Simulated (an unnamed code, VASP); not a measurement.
**Sb in VASP and in the unnamed code**

```
Sb
1.0
     2.15868    1.24632    3.66910
    -2.15868    1.24632    3.66910
     0.00000   -2.49263    3.66910
Sb
2
Cartesian
  0.0000 0.0000 2.6122
  0.0000 0.0000 8.3951
```

Alike in both runs: functional PBE; dispersion D3(BJ); k mesh 18 × 18 × 18; occupations fermi-dirac, width 0.15 eV; no spin polarisation.

The unnamed code relaxed the structure, and its values are those at the end. VASP's run is a single point on that final structure, the one shown.

|  | VASP | unnamed code |
| --- | --- | --- |
| version | VASP 6.6.1 | unnamed code |
| potentials or method | VASP PAW PBE potentials, release 64 (Sb) | scalar-relativistic, plane waves, PAW |
| plane-wave cutoff (eV) | 500 | 420 |
| valence electrons in the cell | 10 | 30 |

|  | VASP | unnamed code | unnamed code less VASP |
| --- | --- | --- | --- |
| gap on the k mesh at the Fermi level (eV) | none | none | - |
| pressure (GPa) | 0.1 | 0.0 | -0.05 |
| rms of the force components (eV/Å) | 0.020 | 0.000 | -0.0198 |

A gap of «none» marks a metal or a gap that the smearing closes. VASP's potentials hold 10 valence electrons a cell and the unnamed code's 30, so a difference there can come from the potentials and not from the codes.

Spin-orbit coupling is off throughout.

Cost of the runs:

- unnamed code: 212 s of wall time on 1 thread of an Intel Xeon at 2.7 GHz, started by `dft run input.yaml --threads 1 --pin off --max-ram 3072MiB --backend cpu --events-out ev --progress --plain --runs-dir out`.

Each time is that of a single run on a host shared with other jobs, which can slow it. The unnamed code's time covers its whole relaxation, of 7 steps. The unnamed code was a development build.
